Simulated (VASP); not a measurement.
A run of VASP 6.6.1 is set up as follows.

INCAR

```
  PREC = Accurate
  ENCUT = 520
  EDIFF = 1E-7
  ISMEAR = -1
  SIGMA = 0.01
  LREAL = F
  LASPH = T
  NELM = 80
  ALGO = Normal
  ISIF = 2
  LWAVE = F
  LCHARG = F
  GGA = PE
  NBANDS = 28
```

Contents of KPOINTS:

```
regular mesh
0
Gamma
  7 7 3
```

The input POSCAR:

```
PbS
1.0
    2.9840000000     -2.9441075000     -0.0006075000
    2.8970000000      2.8558925000     -0.0876075000
   -1.2556893500     -0.1594386000     11.7254907500
Pb S
2 2
Direct
    0.7756000000      0.7756000000      0.6363800000
    0.2244000000      0.2244000000      0.3636200000
    0.2684000000      0.2684000000      0.5986000000
    0.7316000000      0.7316000000      0.4014000000
```

Potentials or basis: VASP PAW PBE potentials, release 64 (Pb_d, S).

The run is started by

```sh
$ cat potpaw_PBE.64/Pb_d/POTCAR potpaw_PBE.64/S/POTCAR > POTCAR
$ mpirun -np 1 vasp_std > vasp.out
```

(1) What does it give for the largest force?

(2) What does it give for the band gap on the k mesh?

Results:

(1) 0.408 eV/Å.

(2) 1.24 eV (least direct gap 1.26 eV).

Caveat: the cell differs from its parent crystal (equal xy, yz and zx shear strains of -3 %); there is no dipole correction, which matters where the two faces differ; spin-orbit coupling is left out, which moves the levels of the heavy elements.

Cost: the PBE single point behind this (4 atoms in its input) took 12 min of wall time on one MPI rank of Intel Xeon 8259CL. The host was shared with other jobs.
